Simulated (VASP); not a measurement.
# NaBeSb in VASP: single point with r2SCAN

Aim: the single point of NaBeSb with r2SCAN.

Program: VASP 6.6.1. These are calculated values, not measurements. Logs are shortened: lines on timing, memory, paths and dates and some standing lists are left out, and cuts for length are marked.

## (1) The cell of the first run

The cell holds a slab with vacuum, 6 atoms: a = 4.026 Å, b = 9.340 Å, c = 14.109 Å, α = 90.00°, β = 90.00°, γ = 90.58°.

## (2) Single point, r2SCAN

File POSCAR:

```
NaBeSb
1.0
    4.0262650000      0.0000000000      0.0000000000
   -0.0943070000      9.3397840000      0.0000000000
    0.0000000000      0.0000000000     14.1085180000
Na Be Sb
2 2 2
Direct
    0.9463620000      0.9959230000      0.0350660000
    0.9362230000      0.5048450000      0.0368900000
    0.4289960000      0.7577590000      0.1232480000
    0.9321170000      0.2514690000      0.2115910000
    0.4427900000      0.2475490000      0.1242130000
    0.9462480000      0.7537670000      0.2059340000
```

File INCAR.step1:

```
SYSTEM = NaBeSb
ALGO = Normal
EDIFF = 1E-5
ENCUT = 580
GGA = PE
GGA_COMPAT = .FALSE.
ISMEAR = 0
LASPH = .TRUE.
LCHARG = .FALSE.
LREAL = .FALSE.
LWAVE = .TRUE.
NBANDS = 23
NELM = 120
NELMDL = -8
PREC = Accurate
SIGMA = 0.164
```

File INCAR.step2:

```
SYSTEM = NaBeSb
ALGO = Normal
EDIFF = 1E-6
ENCUT = 580
GGA_COMPAT = .FALSE.
ISIF = 2
ISMEAR = 0
ISTART = 1
LASPH = .TRUE.
LCHARG = .TRUE.
LELF = .TRUE.
LMIXTAU = .TRUE.
LREAL = .FALSE.
LVHAR = .TRUE.
LWAVE = .FALSE.
METAGGA = R2SCAN
NBANDS = 23
NELM = 120
PREC = Accurate
SIGMA = 0.164
```

File KPOINTS:

```
k-points
0
G
  5 2 1
  0 0 0
```

Potentials or basis: VASP PAW PBE potentials, release 64 (Na_pv, Be, Sb).

Command:

```bash
$ cat potpaw_PBE.64/Na_pv/POTCAR potpaw_PBE.64/Be/POTCAR potpaw_PBE.64/Sb/POTCAR > POTCAR
$ cp INCAR.step1 INCAR
$ mpirun -np 1 vasp_std > vasp.out
$ cp INCAR.step2 INCAR
$ mpirun -np 1 vasp_std > vasp.out
```

OUTCAR:

```text
SYSTEM = NaBeSb
   EDIFF = 1E-6
   ENCUT = 580
   ISIF = 2
   ISMEAR = 0
   ISTART = 1
   LASPH = .TRUE.
   LREAL = .FALSE.
   METAGGA = R2SCAN
   NELM = 120
   PREC = Accurate

 ion  position               nearest neighbor table
   1  0.946  0.996  0.035-
   2  0.936  0.505  0.037-
   3  0.429  0.758  0.123-   6 2.27   6 2.39
   4  0.932  0.251  0.212-   5 2.32   5 2.40
   5  0.443  0.248  0.124-   4 2.32   4 2.40
   6  0.946  0.754  0.206-   3 2.27   3 2.39

  LATTYP: Found a simple monoclinic cell.
 ALAT       =     4.0262650000
 B/A-ratio  =     3.5041205683
 C/A-ratio  =     2.3198324285
 COS(beta)  =    -0.0100968280

  Lattice vectors:

 A1 = (   4.0262650000,   0.0000000000,   0.0000000000)
 A2 = (   0.0000000000,   0.0000000000, -14.1085180000)
 A3 = (  -0.0943070000,   9.3397840000,   0.0000000000)

Analysis of symmetry for initial positions (statically):
=====================================================================
 Subroutine PRICEL returns:
 Original cell was already a primitive cell.

 Routine SETGRP: Setting up the symmetry group for a
 simple monoclinic supercell.

 Subroutine GETGRP returns: Found  1 space group operations
 (whereof  1 operations were pure point group operations)
 out of a pool of  4 trial point group operations.

The static configuration has the point symmetry C_1 .

Analysis of symmetry for dynamics (positions and initial velocities):
=====================================================================
 Subroutine PRICEL returns:
 Original cell was already a primitive cell.

 Routine SETGRP: Setting up the symmetry group for a
 simple monoclinic supercell.

 Subroutine GETGRP returns: Found  1 space group operations
 (whereof  1 operations were pure point group operations)
 out of a pool of  4 trial point group operations.

The dynamic configuration has the point symmetry C_1 .

 Subroutine INISYM returns: Found  1 space group operations
 (whereof  1 operations are pure point group operations),
 and found     1 'primitive' translations

----------------------------------------------------------------------------------------

                                     Primitive cell

  volume of cell :     530.5430

  direct lattice vectors                    reciprocal lattice vectors
     4.026265000  0.000000000  0.000000000     0.248369146  0.002507868  0.000000000
    -0.094307000  9.339784000  0.000000000     0.000000000  0.107068857  0.000000000
     0.000000000  0.000000000 14.108518000     0.000000000  0.000000000  0.070879167

  length of vectors
     4.026265000  9.340260113 14.108518000     0.248381807  0.107068857  0.070879167

  position of ions in fractional coordinates (direct lattice)
     0.946362000  0.995923000  0.035066000
     0.936223000  0.504845000  0.036890000
     0.428996000  0.757759000  0.123248000
     0.932117000  0.251469000  0.211591000
     0.442790000  0.247549000  0.124213000
     0.946248000  0.753767000  0.205934000

  ion indices of the primitive-cell ions
   primitive index   ion index
                 1           1
                 2           2
                 3           3
                 4           4
                 5           5
                 6           6

----------------------------------------------------------------------------------------

 KPOINTS: k-points

Automatic generation of k-mesh.
 Grid dimensions read from file:
 generate k-points for:    5    2    1

 Generating k-lattice:

  Cartesian coordinates                     Fractional coordinates (reciprocal lattice)
     0.049673829  0.000501574  0.000000000     0.200000000  0.000000000  0.000000000
     0.000000000  0.053534429  0.000000000     0.000000000  0.500000000  0.000000000
     0.000000000  0.000000000  0.070879167     0.000000000  0.000000000  1.000000000

  Length of vectors
     0.049676361  0.053534429  0.070879167

  Shift w.r.t. Gamma in fractional coordinates (k-lattice)
     0.000000000  0.000000000  0.000000000

 Subroutine IBZKPT returns following result:
 ===========================================

 Found      6 irreducible k-points:

 Following reciprocal coordinates:
            Coordinates               Weight
  0.000000  0.000000  0.000000      1.000000
  0.200000 -0.000000  0.000000      2.000000
  0.400000 -0.000000  0.000000      2.000000
  0.000000  0.500000  0.000000      1.000000
  0.200000  0.500000  0.000000      2.000000
  0.400000  0.500000  0.000000      2.000000
   k-points           NKPTS =      6   k-points in BZ     NKDIM =      6   number of bands    NBANDS=     23
   number of dos      NEDOS =    301   number of ions     NIONS =      6
   total plane-waves  NPLWV = 286720
   dimension x,y,z NGX =    32 NGY =   80 NGZ =  112
   dimension x,y,z NGXF=    64 NGYF=  160 NGZF=  224
   ions per type =               2   2   2
   NGX,Y,Z   is equivalent  to a cutoff of  13.21, 14.24, 13.20 a.u.
   NGXF,Y,Z  is equivalent  to a cutoff of  26.43, 28.48, 26.39 a.u.
 SYSTEM =  NaBeSb
   PREC   = accura    normal or accurate (medium, high low for compatibility)
   ISTART =      1    job   : 0-new  1-cont  2-samecut
   ICHARG =      0    charge: 1-file 2-atom 10-const
   ISPIN  =      1    spin polarized calculation?
   LNONCOLLINEAR =      F non collinear calculations
   LSORBIT =      F    spin-orbit coupling
   LASPH  =      T    aspherical Exc in radial PAW
   ENCUT  =  580.0 eV  42.63 Ry    6.53 a.u.   7.91 18.34 27.70*2*pi/ulx,y,z
   NELM   =    120;   NELMIN=  2; NELMDL=  0     # of ELM steps
   EDIFF  = 0.1E-05   stopping-criterion for ELM
   LREAL  =      F    real-space projection
   EDIFFG = 0.1E-04   stopping-criterion for IOM
   NSW    =      0    number of steps for IOM
   IBRION =     -1    ionic relax: 0-MD 1-quasi-New 2-CG
   NFREE  =      0    steps in history (QN), initial steepest desc. (CG)
   ISIF   =      2    stress and relaxation
   ISYM   =      2    0-nonsym 1-usesym 2-fastsym
   POTIM  = 0.5000    time-step for ionic-motion
   TEBEG  =    0.0;   TEEND  =   0.0 temperature during run
   PSTRESS=    0.0 pullay stress
   NELECT =      28.0000    total number of electrons
   NUPDOWN=      -1.0000    fix difference up-down
   EMIN   =  10.00;   EMAX   =-10.00  energy-range for DOS
   EFERMI =   0.00;   METHOD = LEGACY
   ISMEAR =     0;   SIGMA  =   0.16  broadening in eV -4-tet -1-fermi 0-gaus
   EFERMI_NEDOS =   21; number of points for ismear=-14 and -15
   IALGO  =     38    algorithm
   IMIX   =      4    mixing-type and parameters
     AMIX     =   0.40;   BMIX     =  1.00
     AMIX_MAG =   1.60;   BMIX_MAG =  1.00
  volume/ion in A,a.u.               =      88.42       596.71
  Fermi-wavevector in a.u.,A,eV,Ry     =   0.614074  1.160431  5.130577  0.377087
  Thomas-Fermi vector in A             =   1.670953
   LORBIT       =      0    0 simple, 1 ext, 2 COOP (PROOUT), +10 PAW based schemes
   METAGGA = R2SCAN    functional components
   LHFCALC =     F    Hartree Fock is set to
   AEXX    =    0.0000 exact exchange contribution
   IVDW    =     0    specifies the selected vdW correction
   LEPSILON=     F    determine dielectric tensor
   LRPA    =     F    only Hartree local field effects (RPA)
 non-spin polarized calculation
 Gauss-broadening in eV      SIGMA  =   0.16
  energy-cutoff  :      580.00
  volume of cell :      530.54
 maximum number of plane-waves:     16872
 NGX is ok and might be reduce to    32
   NGX = 15   NGY = 37   NGZ = 55

 number of electron      28.0000001 magnetization

 Free energy of the ion-electron system (eV)
  ---------------------------------------------------
  ext. energy  EPLUGINS =         0.00000000
  ---------------------------------------------------
  free energy    TOTEN  =       -64.49296290 eV

  energy without entropy =      -64.48061577  energy(sigma->0) =      -64.48678934

 E-fermi :  -1.0331     XC(G=0):  -3.3201

 val. band max:       -1.2016759972   @ k =   0.4000  -0.0000   0.0000
 cond. band min:      -0.9040741137   @ k =   0.0000   0.0000   0.0000
 fundamental gap:      0.2976018835
 Fermi energy:        -1.0331315267

 k-point     1 :       0.0000    0.0000    0.0000
  band No.  band energies     occupation
      1     -27.3134      2.00000
      2     -27.3045      2.00000
      3     -27.2850      2.00000
      4     -27.2757      2.00000
      5     -27.2662      2.00000
      6     -27.2598      2.00000
[... 15 lines left out ...]
     22       2.6757      0.00000
     23       2.7954      0.00000

 k-point     2 :       0.2000   -0.0000    0.0000
  band No.  band energies     occupation
      1     -27.3131      2.00000
      2     -27.3042      2.00000
      3     -27.2877      2.00000
      4     -27.2785      2.00000
      5     -27.2659      2.00000
      6     -27.2594      2.00000
[... 15 lines left out ...]
     22       3.0373      0.00000
     23       3.0996      0.00000

 k-point     3 :       0.4000   -0.0000    0.0000
  band No.  band energies     occupation
      1     -27.3127      2.00000
      2     -27.3038      2.00000
      3     -27.2921      2.00000
      4     -27.2831      2.00000
      5     -27.2654      2.00000
      6     -27.2589      2.00000
[... 15 lines left out ...]
     22       2.8428      0.00000
     23       3.4493      0.00000

 k-point     4 :       0.0000    0.5000    0.0000
  band No.  band energies     occupation
      1     -27.3134      2.00000
      2     -27.3045      2.00000
      3     -27.2850      2.00000
      4     -27.2757      2.00000
      5     -27.2661      2.00000
      6     -27.2599      2.00000
[... 15 lines left out ...]
     22       2.6837      0.00000
     23       2.8642      0.00000

 k-point     5 :       0.2000    0.5000    0.0000
  band No.  band energies     occupation
      1     -27.3131      2.00000
      2     -27.3042      2.00000
      3     -27.2877      2.00000
      4     -27.2785      2.00000
      5     -27.2658      2.00000
      6     -27.2596      2.00000
[... 15 lines left out ...]
     22       2.9308      0.00000
     23       3.3561      0.00000

 k-point     6 :       0.4000    0.5000    0.0000
  band No.  band energies     occupation
      1     -27.3127      2.00000
      2     -27.3038      2.00000
      3     -27.2921      2.00000
      4     -27.2831      2.00000
      5     -27.2653      2.00000
      6     -27.2590      2.00000
[... 15 lines left out ...]
     22       3.1617      0.00000
     23       3.6013      0.00000

------------------------ aborting loop because EDIFF is reached ----------------------------------------

  FORCE on cell =-STRESS in cart. coord.  units (eV):
  Direction    XX          YY          ZZ          XY          YZ          ZX
  --------------------------------------------------------------------------------------
  -------------------------------------------------------------------------------------
  Total        2.1267847     -0.8094829     -5.6035583      0.1293358     -0.1119370     -0.2568350
  in kB        6.4226393     -2.4445429    -16.9220859      0.3905790     -0.3380364     -0.7756115
  external PRESSURE =      -4.3146631 kB  Pullay stress =       0.0000000 kB

 VOLUME and BASIS-vectors are now :
 -----------------------------------------------------------------------------
  energy-cutoff  :      580.00
  volume of cell :      530.54
      direct lattice vectors                 reciprocal lattice vectors
     4.026265000  0.000000000  0.000000000     0.248369146  0.002507868  0.000000000
    -0.094307000  9.339784000  0.000000000     0.000000000  0.107068857  0.000000000
     0.000000000  0.000000000 14.108518000     0.000000000  0.000000000  0.070879167

 POSITION                                       TOTAL-FORCE (eV/Angst)
 -----------------------------------------------------------------------------------
      3.71638      9.30171      0.49473        -0.030074      0.175913      0.715809
      3.72187      4.71514      0.52046         0.005393     -0.148304      0.757633
      1.65579      7.07731      1.73885         0.629101     -0.035673      1.029417
      3.72923      2.34867      2.98524         0.366137     -0.041943     -1.443188
      1.75944      2.31205      1.75246        -0.356798      0.073406      0.568199
      3.73876      7.04002      2.90542        -0.613759     -0.023399     -1.627870
 -----------------------------------------------------------------------------------
    total drift:                               -0.018925      0.001460      0.018470

  FREE ENERGIE OF THE ION-ELECTRON SYSTEM (eV)
  ---------------------------------------------------
  free  energy   TOTEN  =       -64.4929628974 eV

  energy  without entropy=      -64.4806157726  energy(sigma->0) =      -64.48678934
```

Wall time 11 min (1 thread of Intel Xeon (Emerald Rapids), shared host); peak memory 0.72 GiB.

What came out:

| Quantity | Value |
| --- | --- |
| Free energy | -64.4930 eV |
| Largest force | 1.740 eV/Å |
| Band gap on the k mesh | 0.30 eV (least direct gap 0.47 eV) |

Forces on the atoms (eV/Å):
```
Na  -0.030  0.176  0.716
Na   0.005 -0.148  0.758
Be   0.629 -0.036  1.029
Be   0.366 -0.042 -1.443
Sb  -0.357  0.073  0.568
Sb  -0.614 -0.023 -1.628
```

Caveat: there is no dipole correction, which matters where the two faces differ; semilocal functionals underestimate gaps, and a narrow one can read as zero; the PAW data sets were made with another functional, which shifts forces and pressure a little; spin-orbit coupling is left out, which moves the levels of the heavy elements.
